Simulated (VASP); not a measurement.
# ScPtCl4 (P4/mmm) in VASP: notebook

ScPtCl4 is run at these levels: PBE; tasks: single point, relaxation of cell and atoms.

Program: VASP 6.6.1. These are calculated values, not measurements. Logs are shortened: lines on timing, memory, paths and dates and some standing lists are left out, and cuts for length are marked.

## 1. The cell of the first run

Symmetry: P4/mmm, No. 123, tetragonal system. The conventional cell has a = 4.424 Å, b = 4.424 Å, c = 6.256 Å, α = 90.00°, β = 90.00°, γ = 90.00°. Sc (site symmetry 4/mmm) has 8 Cl at 2.71 Å within 3.6 Å. Pt (site symmetry 4/mmm) has 8 Cl at 2.71 Å within 3.6 Å. Cl (site symmetry 2mm) has 2 Sc at 2.71 Å and 2 Pt at 2.71 Å and 6 Cl at 3.13 Å within 3.6 Å.

## 2. Single point, PBE

Input file INCAR:

```
PREC = Accurate ; ENCUT = 520
EDIFF = 1E-7 ; ISMEAR = 0
SIGMA = 0.1 ; LREAL = F
LASPH = T ; NELM = 60
ALGO = Normal ; ISIF = 2
LWAVE = F ; LCHARG = F
GGA = PE ; NBANDS = 34
```

Input file KPOINTS:

```
regular mesh
0
Gamma
  4 4 4
```

Input file POSCAR:

```
ScPtCl4
1.0
    4.4236902400      0.0000000000      0.0000000000
    0.0000000000      4.4236902400      0.0000000000
    0.0000000000      0.0000000000      6.2560427300
Sc Pt Cl
1 1 4
Direct
    0.5000000000      0.5000000000      0.5000000000
    0.0000000000      0.0000000000      0.0000000000
    0.5000000000      0.0000000000      0.2500000000
    0.0000000000      0.5000000000      0.7500000000
    0.5000000000      0.0000000000      0.7500000000
    0.0000000000      0.5000000000      0.2500000000
```

Potentials or basis: VASP PAW PBE potentials, release 64 (Sc_sv, Pt, Cl).

Run with:

```console
$ cat potpaw_PBE.64/Sc_sv/POTCAR potpaw_PBE.64/Pt/POTCAR potpaw_PBE.64/Cl/POTCAR > POTCAR
$ mpirun -np 1 vasp_std > vasp.out
```

OUTCAR:

```text
PREC = Accurate
   ENCUT = 520
   EDIFF = 1E-7
   ISMEAR = 0
   LREAL = F
   LASPH = T
   NELM = 60
   ISIF = 2
   GGA = PE

 ion  position               nearest neighbor table
   1  0.500  0.500  0.500-   3 2.71   4 2.71   5 2.71   6 2.71   3 2.71   5 2.71   4 2.71   6 2.71

   2  0.000  0.000  0.000-   3 2.71   4 2.71   5 2.71   6 2.71   4 2.71   6 2.71   3 2.71   5 2.71

   3  0.500  0.000  0.250-   1 2.71   2 2.71   1 2.71   2 2.71
   4  0.000  0.500  0.750-   1 2.71   2 2.71   2 2.71   1 2.71
   5  0.500  0.000  0.750-   1 2.71   2 2.71   1 2.71   2 2.71
   6  0.000  0.500  0.250-   1 2.71   2 2.71   2 2.71   1 2.71

  LATTYP: Found a simple tetragonal cell.
 ALAT       =     4.4236902400
 C/A-ratio  =     1.4142135617

  Lattice vectors:

 A1 = (   4.4236902400,   0.0000000000,   0.0000000000)
 A2 = (   0.0000000000,   4.4236902400,   0.0000000000)
 A3 = (   0.0000000000,   0.0000000000,   6.2560427300)

Analysis of symmetry for initial positions (statically):
=====================================================================
 Subroutine PRICEL returns:
 Original cell was already a primitive cell.

 Routine SETGRP: Setting up the symmetry group for a
 simple tetragonal supercell.

 Subroutine GETGRP returns: Found 16 space group operations
 (whereof 16 operations were pure point group operations)
 out of a pool of 16 trial point group operations.

The static configuration has the point symmetry D_4h.

Analysis of symmetry for dynamics (positions and initial velocities):
=====================================================================
 Subroutine PRICEL returns:
 Original cell was already a primitive cell.

 Routine SETGRP: Setting up the symmetry group for a
 simple tetragonal supercell.

 Subroutine GETGRP returns: Found 16 space group operations
 (whereof 16 operations were pure point group operations)
 out of a pool of 16 trial point group operations.

The dynamic configuration has the point symmetry D_4h.

 Subroutine INISYM returns: Found 16 space group operations
 (whereof 16 operations are pure point group operations),
 and found     1 'primitive' translations

----------------------------------------------------------------------------------------

                                     Primitive cell

[... 91 lines left out ...]
   EDIFF  = 0.1E-06   stopping-criterion for ELM
   LREAL  =      F    real-space projection
   EDIFFG = 0.1E-05   stopping-criterion for IOM
   NSW    =      0    number of steps for IOM
   IBRION =     -1    ionic relax: 0-MD 1-quasi-New 2-CG
   NFREE  =      0    steps in history (QN), initial steepest desc. (CG)
   ISIF   =      2    stress and relaxation
   ISYM   =      2    0-nonsym 1-usesym 2-fastsym
   POTIM  = 0.5000    time-step for ionic-motion
   TEBEG  =    0.0;   TEEND  =   0.0 temperature during run
   PSTRESS=    0.0 pullay stress
   NELECT =      49.0000    total number of electrons
   NUPDOWN=      -1.0000    fix difference up-down
   EMIN   =  10.00;   EMAX   =-10.00  energy-range for DOS
   EFERMI =   0.00;   METHOD = LEGACY
   ISMEAR =     0;   SIGMA  =   0.10  broadening in eV -4-tet -1-fermi 0-gaus
   EFERMI_NEDOS =   21; number of points for ismear=-14 and -15
   IALGO  =     38    algorithm
   IMIX   =      4    mixing-type and parameters
     AMIX     =   0.40;   BMIX     =  1.00
     AMIX_MAG =   1.60;   BMIX_MAG =  1.00
  volume/ion in A,a.u.               =      20.40       137.69
  Fermi-wavevector in a.u.,A,eV,Ry     =   1.206472  2.279901 19.804287  1.455574
  Thomas-Fermi vector in A             =   2.342138
   LORBIT       =      0    0 simple, 1 ext, 2 COOP (PROOUT), +10 PAW based schemes
   GGA     = PE    functional components
   LHFCALC =     F    Hartree Fock is set to
   AEXX    =    0.0000 exact exchange contribution
   IVDW    =     0    specifies the selected vdW correction
   LEPSILON=     F    determine dielectric tensor
   LRPA    =     F    only Hartree local field effects (RPA)
 non-spin polarized calculation
 Gauss-broadening in eV      SIGMA  =   0.10
  energy-cutoff  :      520.00
  volume of cell :      122.42
 maximum number of plane-waves:      3352
 NGX is ok and might be reduce to    36

 number of electron      48.9999987 magnetization

 Free energy of the ion-electron system (eV)
  ---------------------------------------------------
  ext. energy  EPLUGINS =         0.00000000
  ---------------------------------------------------
  free energy    TOTEN  =       -24.41646543 eV

  energy without entropy =      -24.38787108  energy(sigma->0) =      -24.40216825

 E-fermi :   5.1760     XC(G=0):  -9.8764

 val. band max:        5.1586043823   @ k =   0.2500   0.0000   0.5000
 cond. band min:       5.2001284429   @ k =   0.2500   0.2500   0.2500
 fundamental gap:      0.0415240606
 Fermi energy:         5.1760092443

 k-point     1 :       0.0000    0.0000    0.0000
  band No.  band energies     occupation
      1     -46.0817      2.00000
      2     -24.7157      2.00000
      3     -24.6193      2.00000
      4     -24.6193      2.00000
      5     -11.9702      2.00000
      6     -11.1314      2.00000
[... 655 lines left out ...]
     33      11.6567      0.00000
     34      11.7936      0.00000

------------------------ aborting loop because EDIFF is reached ----------------------------------------

  FORCE on cell =-STRESS in cart. coord.  units (eV):
  Direction    XX          YY          ZZ          XY          YZ          ZX
  --------------------------------------------------------------------------------------
  -------------------------------------------------------------------------------------
  Total        2.0325809      2.0325809      2.8580740      0.0000000      0.0000000      0.0000000
  in kB       26.6004689     26.6004689     37.4037310      0.0000000      0.0000000      0.0000000
  external PRESSURE =      30.2015563 kB  Pullay stress =       0.0000000 kB

 VOLUME and BASIS-vectors are now :
 -----------------------------------------------------------------------------
  energy-cutoff  :      520.00
  volume of cell :      122.42
      direct lattice vectors                 reciprocal lattice vectors
     4.423690240  0.000000000  0.000000000     0.226055611  0.000000000  0.000000000
     0.000000000  4.423690240  0.000000000     0.000000000  0.226055611  0.000000000
     0.000000000  0.000000000  6.256042730     0.000000000  0.000000000  0.159845456

 POSITION                                       TOTAL-FORCE (eV/Angst)
 -----------------------------------------------------------------------------------
      2.21185      2.21185      3.12802         0.000000      0.000000      0.000000
      0.00000      0.00000      0.00000         0.000000      0.000000      0.000000
      2.21185      0.00000      1.56401        -0.000000      0.000000      0.424488
      0.00000      2.21185      4.69203        -0.000000      0.000000     -0.424488
      2.21185      0.00000      4.69203         0.000000     -0.000000     -0.424488
      0.00000      2.21185      1.56401         0.000000     -0.000000      0.424488
 -----------------------------------------------------------------------------------
    total drift:                                0.000000      0.000000      0.000000

  FREE ENERGIE OF THE ION-ELECTRON SYSTEM (eV)
  ---------------------------------------------------
  free  energy   TOTEN  =       -24.4164654256 eV

  energy  without entropy=      -24.3878710824  energy(sigma->0) =      -24.40216825
```

stdout:

```text
POSCAR found type information on POSCAR ScPtCl
 POSCAR found :  3 types and       6 ions
 scaLAPACK will be used
 LDA part: xc-table for (Slater+PW92), standard interpolation
 POSCAR, INCAR and KPOINTS ok, starting setup
 FFT: planning ... GRIDC
 FFT: planning ... GRID_SOFT
 FFT: planning ... GRID
 WAVECAR not read
 entering main loop
```

Wall time 97 s (1 thread of Intel Xeon 6975P-C (Granite Rapids), shared host); peak memory 0.27 GiB.

What came out:

* Free energy: -24.4165 eV
* Pressure: 3.0 GPa
* Largest force: 0.424 eV/Å
* Band gap on the k mesh: zero (an odd number of electrons rules out a gap without spin polarisation)

Forces on the atoms (eV/Å):
```
Sc   0.000  0.000  0.000
Pt   0.000  0.000  0.000
Cl   0.000  0.000  0.424
Cl   0.000  0.000 -0.424
Cl   0.000  0.000 -0.424
Cl   0.000  0.000  0.424
```

Caveat: the cell stands under pressure; spin-orbit coupling is left out, which moves the levels of the heavy elements; an odd number of electrons without spin polarisation forces a metal; a magnetic or distorted state may lie lower.

## 3. Single point, PBE

This run uses another cell than the first one, of 21.42 Å³/atom.

Input file INCAR:

```
SYSTEM = ScPtCl4
  PREC = Accurate
  ENCUT = 520
  EDIFF = 1E-6
  ISMEAR = 0
  SIGMA = 0.1
  LREAL = .FALSE.
  LASPH = .TRUE.
  NELM = 60
  ALGO = Normal
  ISIF = 2
  LWAVE = .FALSE.
  LCHARG = .FALSE.
  GGA = PE
  NBANDS = 34
```

Input file KPOINTS:

```
regular mesh
0
G
  4 4 4
  0 0 0
```

Input file POSCAR:

```
ScPtCl4
1.0
    4.4744549551      0.0000000000      0.0000000000
    0.0000000000      4.4744549551      0.0000000000
    0.0000000000      0.0000000000      6.4190122872
Sc Pt Cl
1 1 4
Direct
    0.5000000000      0.5000000000      0.5000000000
    0.0000000000      0.0000000000      0.0000000000
    0.5000000000      0.0000000000      0.2588171995
    0.0000000000      0.5000000000      0.7411828005
    0.5000000000      0.0000000000      0.7411828005
    0.0000000000      0.5000000000      0.2588171995
```

Potentials or basis: VASP PAW PBE potentials, release 64 (Sc_sv, Pt, Cl).

Run with:

```console
$ cat potpaw_PBE.64/Sc_sv/POTCAR potpaw_PBE.64/Pt/POTCAR potpaw_PBE.64/Cl/POTCAR > POTCAR
$ mpirun -np 1 vasp_std > vasp.out
```

It took 97 s on 1 thread of Intel Xeon 6975P-C (Granite Rapids), shared host; peak memory 0.27 GiB.

It converged, with:

```
Free energy            : -24.5210 eV
Pressure               : -0.1 GPa
Largest force          : 0.003 eV/Å
Band gap on the k mesh : zero (an odd number of electrons rules out a gap without spin polarisation)
```

Forces on the atoms (eV/Å):
```
Sc   0.000  0.000  0.000
Pt   0.000  0.000  0.000
Cl   0.000  0.000  0.003
Cl   0.000  0.000 -0.003
Cl   0.000  0.000 -0.003
Cl   0.000  0.000  0.003
```

Stress tensor (GPa, compression positive):
```
-0.15  0.00  0.00
 0.00 -0.15  0.00
 0.00  0.00  0.10
```

Levels at points of the mesh, in eV from the Fermi level:
```tsv
k point	band 21	band 22	band 23	band 24	band 25	band 26	band 27	band 28
(0.00, 0.00, 0.00)	-1.55	-1.33	-0.45	0.16	0.16	0.25	0.78	1.78
(0.50, 0.00, 0.00)	-1.37	-1.09	-0.46	-0.23	0.16	0.69	1.07	1.63
(0.50, 0.50, 0.00)	-1.29	-1.27	-0.43	-0.43	-0.01	0.18	0.85	1.55
(0.00, 0.00, 0.50)	-1.43	-1.32	-0.07	-0.07	0.27	0.71	0.75	2.03
(0.50, 0.00, 0.50)	-1.36	-1.18	-0.75	-0.41	-0.17	0.77	1.46	1.69
(0.50, 0.50, 0.50)	-1.25	-1.10	-0.69	-0.69	0.13	0.87	1.01	1.36
```

Caveat: spin-orbit coupling is left out, which moves the levels of the heavy elements; an odd number of electrons without spin polarisation forces a metal; a magnetic or distorted state may lie lower.

## 4. Relaxation of cell and atoms, PBE

Input file INCAR:

```
SYSTEM = ScPtCl4
ALGO = Normal
EDIFF = 1E-7
EDIFFG = -0.04
ENCUT = 600
GGA = PE
IBRION = 2
ISIF = 3
ISMEAR = 0
LASPH = .True.
LCHARG = .False.
LREAL = .False.
LWAVE = .False.
NELM = 60
NSW = 90
PREC = Accurate
SIGMA = 0.1
```

Input file KPOINTS:

```
k-points
0
Gamma
  4 4 4
  0 0 0
```

Input file POSCAR:

```
ScPtCl4
1.0
    4.4236902400      0.0000000000      0.0000000000
    0.0000000000      4.4236902400      0.0000000000
    0.0000000000      0.0000000000      6.2560427300
Sc Pt Cl
1 1 4
Direct
    0.5000000000      0.5000000000      0.5000000000
    0.0000000000      0.0000000000      0.0000000000
    0.5000000000      0.0000000000      0.2500000000
    0.0000000000      0.5000000000      0.7500000000
    0.5000000000      0.0000000000      0.7500000000
    0.0000000000      0.5000000000      0.2500000000
```

Run with:

```console
$ cat potpaw_PBE.64/Sc_sv/POTCAR potpaw_PBE.64/Pt/POTCAR potpaw_PBE.64/Cl/POTCAR > POTCAR
$ mpirun -np 1 vasp_std > vasp.out
```

It took 5.7 min on 1 thread of Intel Xeon 6975P-C (Granite Rapids), shared host; peak memory 0.29 GiB.

Results (log left out):

| Item | Value |
| --- | --- |
| Free energy | -24.5210 eV |
| Relaxed volume | 21.36 Å³/atom |
| Relaxed cell | a = 4.470 Å, b = 4.470 Å, c = 6.414 Å, α = 90.00°, β = 90.00°, γ = 90.00° |
| Space group after relaxing (to 0.1 Å) | P4/mmm (No. 123) |
| Energy gained by relaxing | 17.2 meV/atom |
| Ionic steps | 5 |
| Pressure after relaxing | 0.1 GPa |
| Largest force after relaxing | 0.009 eV/Å |
| Band gap on the k mesh | zero (an odd number of electrons rules out a gap without spin polarisation) |

Forces on the atoms (eV/Å):
```
Sc   0.000  0.000  0.000
Pt   0.000  0.000  0.000
Cl   0.000  0.000  0.009
Cl   0.000  0.000 -0.009
Cl   0.000  0.000 -0.009
Cl   0.000  0.000  0.009
```

Stress tensor (GPa, compression positive):
```
0.08 0.00 0.00
0.00 0.08 0.00
0.00 0.00 0.28
```

The path:
```csv
step,energy change (eV),largest force (eV/Å),pressure (GPa),volume (Å³)
1,0.0000,0.4244,3.09,122.42
2,-0.0802,0.2733,-0.66,129.52
3,-0.0803,0.2780,-0.53,129.24
4,-0.0959,0.1595,-0.25,128.76
5,-0.1034,0.0091,0.15,128.16
```

Final structure:
```xyz
6
Lattice="4.4702 0.0000 0.0000 0.0000 4.4702 0.0000 0.0000 0.0000 6.4138" Properties=species:S:1:pos:R:3 pbc="T T T"
Sc    2.2351    2.2351    3.2069
Pt    0.0000    0.0000    6.4138
Cl    2.2351    0.0000    1.6589
Cl    0.0000    2.2351    4.7548
Cl    2.2351    0.0000    4.7548
Cl    0.0000    2.2351    1.6589
```

Levels at points of the mesh, in eV from the Fermi level:
| k point | band 21 | band 22 | band 23 | band 24 | band 25 | band 26 | band 27 | band 28 |
| --- | --- | --- | --- | --- | --- | --- | --- | --- |
| (0.00, 0.00, 0.00) | -1.56 | -1.34 | -0.45 | 0.16 | 0.16 | 0.25 | 0.78 | 1.79 |
| (0.50, 0.00, 0.00) | -1.39 | -1.10 | -0.46 | -0.23 | 0.16 | 0.69 | 1.07 | 1.63 |
| (0.50, 0.50, 0.00) | -1.30 | -1.28 | -0.44 | -0.44 | -0.01 | 0.17 | 0.85 | 1.56 |
| (0.00, 0.00, 0.50) | -1.44 | -1.33 | -0.07 | -0.07 | 0.27 | 0.71 | 0.75 | 2.03 |
| (0.50, 0.00, 0.50) | -1.37 | -1.19 | -0.76 | -0.41 | -0.18 | 0.77 | 1.47 | 1.69 |
| (0.50, 0.50, 0.50) | -1.26 | -1.11 | -0.70 | -0.70 | 0.14 | 0.88 | 1.01 | 1.37 |

Caveat: spin-orbit coupling is left out, which moves the levels of the heavy elements; an odd number of electrons without spin polarisation forces a metal; a magnetic or distorted state may lie lower.

## 5. Single point, PBE, collinear spin

Input file INCAR:

```
ALGO = Normal
EDIFF = 1E-6
ENCUT = 520
GGA = PE
ISIF = 2
ISMEAR = 0
ISPIN = 2
LASPH = T
LCHARG = F
LMAXMIX = 4
LORBIT = 11
LREAL = F
LWAVE = F
MAGMOM = 0 1 0 0 0 0
NBANDS = 38
NELM = 150
PREC = Accurate
SIGMA = 0.1
```

Input file KPOINTS:

```
k-points
0
Gamma
  4 4 4
```

POSCAR is that of step 4.

Run with:

```console
$ cat potpaw_PBE.64/Sc_sv/POTCAR potpaw_PBE.64/Pt/POTCAR potpaw_PBE.64/Cl/POTCAR > POTCAR
$ mpirun -np 1 vasp_std > vasp.out
```

It took 4.3 min on 1 thread of Intel Xeon 6975P-C (Granite Rapids), shared host; peak memory 0.36 GiB.

It converged, with:

* Free energy: -24.4237 eV
* Pressure: 3.3 GPa
* Largest force: 0.458 eV/Å
* Net moment: 0.89 μB per cell
* Site moments: Sc -0.03; Pt +0.63; Cl +0.06 μB
* Valence electrons inside the program's atomic spheres: Sc 9.11; Pt 8.88; Cl 5.11

Forces on the atoms (eV/Å):
```
Sc   0.000  0.000  0.000
Pt   0.000  0.000  0.000
Cl   0.000  0.000  0.458
Cl   0.000  0.000 -0.458
Cl   0.000  0.000 -0.458
Cl   0.000  0.000  0.458
```

Stress tensor (GPa, compression positive):
```
2.94 0.00 0.00
0.00 2.94 0.00
0.00 0.00 4.04
```

Levels at points of the mesh, in eV from the Fermi level:
Spin up:
```tsv
k point	band 21	band 22	band 23	band 24	band 25	band 26	band 27	band 28	band 29	band 30
(0.00, 0.00, 0.00)	-1.99	-1.87	-0.77	-0.03	-0.03	0.08	0.72	1.83	2.16	2.24
(0.50, 0.00, 0.00)	-1.92	-1.49	-0.75	-0.59	-0.04	0.60	0.96	1.60	1.61	2.17
(0.50, 0.50, 0.00)	-1.81	-1.71	-0.82	-0.82	-0.18	0.04	0.79	1.52	1.52	1.83
(0.00, 0.00, 0.50)	-1.86	-1.84	-0.28	-0.28	-0.04	0.59	0.68	1.89	1.89	2.26
(0.50, 0.00, 0.50)	-1.89	-1.61	-1.20	-0.66	-0.43	0.70	1.41	1.63	2.13	2.19
(0.50, 0.50, 0.50)	-1.77	-1.49	-1.14	-1.14	-0.03	0.83	0.90	1.32	1.32	1.93
```
Spin down:
| k point | band 21 | band 22 | band 23 | band 24 | band 25 | band 26 | band 27 | band 28 |
| --- | --- | --- | --- | --- | --- | --- | --- | --- |
| (0.00, 0.00, 0.00) | -1.77 | -1.64 | -0.35 | 0.09 | 0.37 | 0.37 | 0.67 | 1.92 |
| (0.50, 0.00, 0.00) | -1.63 | -1.27 | -0.36 | -0.21 | 0.40 | 0.57 | 0.92 | 1.59 |
| (0.50, 0.50, 0.00) | -1.58 | -1.50 | -0.44 | -0.44 | 0.07 | 0.19 | 0.76 | 1.53 |
| (0.00, 0.00, 0.50) | -1.63 | -1.62 | 0.13 | 0.13 | 0.38 | 0.56 | 0.64 | 1.88 |
| (0.50, 0.00, 0.50) | -1.61 | -1.39 | -0.76 | -0.33 | -0.08 | 0.68 | 1.48 | 1.66 |
| (0.50, 0.50, 0.50) | -1.54 | -1.27 | -0.69 | -0.69 | 0.35 | 0.79 | 0.86 | 1.31 |

Caveat: the cell stands under pressure; spin-orbit coupling is left out, which moves the levels of the heavy elements.

[end of part 1 of 2]

The gap in the log of VASP goes by the Fermi energy; the results here count the filled bands.